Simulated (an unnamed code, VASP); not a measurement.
## Cu5Ir3Au2: VASP beside the unnamed code

```
CELL_PARAMETERS angstrom
-5.80128 3.81168 1.94329
5.78300 3.79594 -1.96692
-1.88438 -3.78172 -5.74169
ATOMIC_POSITIONS crystal
Cu 0.10675 0.70350 0.79045
Cu 0.14548 0.03760 0.69801
Cu 0.25492 0.74631 0.49938
Cu 0.70029 0.89682 0.58833
Cu 0.34492 0.44652 0.29839
Cu 0.40647 0.80603 0.20518
Cu 0.00860 0.00434 0.00530
Cu 0.81063 0.60921 0.40505
Cu 0.43728 0.13637 0.09989
Cu 0.88942 0.30300 0.19982
Ir 0.54755 0.85854 0.90266
Ir 0.19286 0.40636 0.58458
Ir 0.58767 0.17289 0.78469
Ir 0.30057 0.11120 0.41627
Ir 0.74018 0.24276 0.49454
Ir 0.85218 0.97056 0.30138
Au 0.04987 0.33995 0.90376
Au 0.66483 0.57002 0.69540
Au 0.50070 0.49126 0.00981
Au 0.96788 0.65913 0.11237
```

Alike in both runs: functional PBE; k mesh 4 × 4 × 4; occupations gaussian, width 0.1 eV; no spin polarisation.

The unnamed code relaxed the structure, and its values are those at the end. VASP's run is a single point on that final structure, the one shown.

|  | VASP | unnamed code |
| --- | --- | --- |
| version | VASP 6.6.1 | unnamed code |
| potentials or method | VASP PAW PBE potentials, release 64 (Cu, Ir, Au) | scalar-relativistic, plane waves, PAW |
| plane-wave cutoff (eV) | 520 | 420 |
| valence electrons in the cell | 208 | 368 |

```csv
,VASP,unnamed code,unnamed code less VASP
gap on the k mesh at the Fermi level (eV),none,none,-
pressure (GPa),0.3,0.0,-0.26
rms of the force components (eV/Å),0.013,0.008,-0.0050
```

A gap of «none» marks a metal or a gap that the smearing closes. VASP's potentials hold 208 valence electrons a cell and the unnamed code's 368, so a difference there can come from the potentials and not from the codes.

Spin-orbit coupling is off throughout.

Cost of the runs:

- unnamed code: 174 s of wall time on 4 threads of an Intel Xeon 6975P-C (Granite Rapids), started by `dft run input.yaml --threads 4 --pin off --max-ram 9216MiB --backend cpu --events-out ev --progress --plain --runs-dir out`.

Each time is that of a single run on a shared host, so it is rough. The unnamed code's time covers its whole relaxation, of 4 steps. The unnamed code was a development build. These times show the scale of the cost.
